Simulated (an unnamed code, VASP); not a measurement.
# Two plane-wave programs on InP

```xyz
4
Lattice="3.2395 0.0000 0.0000 0.0000 5.4399 0.0000 0.0000 0.0000 5.5563" Properties=species:S:1:pos:R:3 pbc="T T T"
In    0.8099    2.7200    1.4504
In    2.4296    2.7200    4.1058
P     2.4296    0.0000    4.8153
P     0.8099    0.0000    0.7410
```

Change from the starting cell: the structure that the rattled cell fell into.

Alike in both runs: task relaxation of cell and atoms; functional PBE; k mesh 6 × 4 × 4; occupations gaussian, width 0.1 eV; no spin polarisation.

|  | VASP | unnamed code |
| --- | --- | --- |
| version | VASP 6.6.1 | unnamed code |
| potentials or method | VASP PAW PBE potentials, release 64 (In_d, P) | scalar-relativistic, plane waves, PAW |
| plane-wave cutoff (eV) | 600 | 420 |
| valence electrons in the cell | 36 | 36 |

|  | VASP | unnamed code | unnamed code less VASP |
| --- | --- | --- | --- |
| gap on the k mesh at the Fermi level, each at its own relaxed structure (eV) | none | none | - |
| relaxed volume (Å³/atom) | 24.50 | 24.54 | +0.040 |
| relaxed length of the cell vector where the two differ most in proportion (Å) | 5.631 | 5.604 | -0.0264 |

A gap of «none» marks a metal or a gap that the smearing closes.

Time and hardware:

|  | VASP | unnamed code |
| --- | --- | --- |
| wall time | not given | 13 s |
| run on | 1 core | 1 thread |
| processor | virtual AMD Turin | AMD EPYC 7R43 (Zen 3) |
| launch command | `mpirun -np 1 vasp_std > vasp.out` | `dft run input.yaml --threads 1 --pin off --max-ram 2560MiB --backend cpu --events-out ev --progress --plain --runs-dir out` |

Each run was timed once on a shared host, so it is rough. The unnamed code's time covers its whole relaxation, of 3 steps. The unnamed code was a development build.
